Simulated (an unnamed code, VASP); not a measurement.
One calculation of Pt, two programs

```
Pt
1.0
    -1.59087    1.59087    1.59087
     1.59087   -1.59087    1.59087
     1.59087    1.59087   -1.59087
Pt
1
Cartesian
  0.0000 0.0000 0.0000
```

Alike in both runs: task single point; functional LDA; k mesh 22 × 22 × 22; occupations gaussian, width 0.15 eV; no spin polarisation.

|  | VASP | unnamed code |
| --- | --- | --- |
| version | VASP 6.6.1 | unnamed code |
| potentials or method | VASP PAW LDA potentials, release 64 (Pt), cutoff 520 eV | scalar-relativistic, plane waves, PAW |
| valence electrons in the cell | 10 | 18 |

|  | VASP | unnamed code | unnamed code less VASP |
| --- | --- | --- | --- |
| gap on the k mesh at the Fermi level (eV) | none | none | - |
| pressure (GPa) | -17.8 | -18.4 | -0.55 |

LDA's correlation is that of Perdew and Zunger in VASP and of Perdew and Wang (1992) in the unnamed code. A gap of «none» marks a metal or a gap that the smearing closes. VASP's potentials hold 10 valence electrons a cell and the unnamed code's 18, so a difference there can come from the potentials and not from the codes.

Spin-orbit coupling is off throughout.

Time and hardware:

- unnamed code: 8.3 s of wall time on 1 thread of an Arm Neoverse N1, started by `dft run input.yaml --threads 1 --pin off --max-ram 2048MiB --backend cpu --events-out ev --progress --plain --runs-dir out`.

Each time is that of a single run on a host shared with other jobs, which can slow it. A time includes anything else that the run computed. The unnamed code was a development build. These times show the scale of the cost.
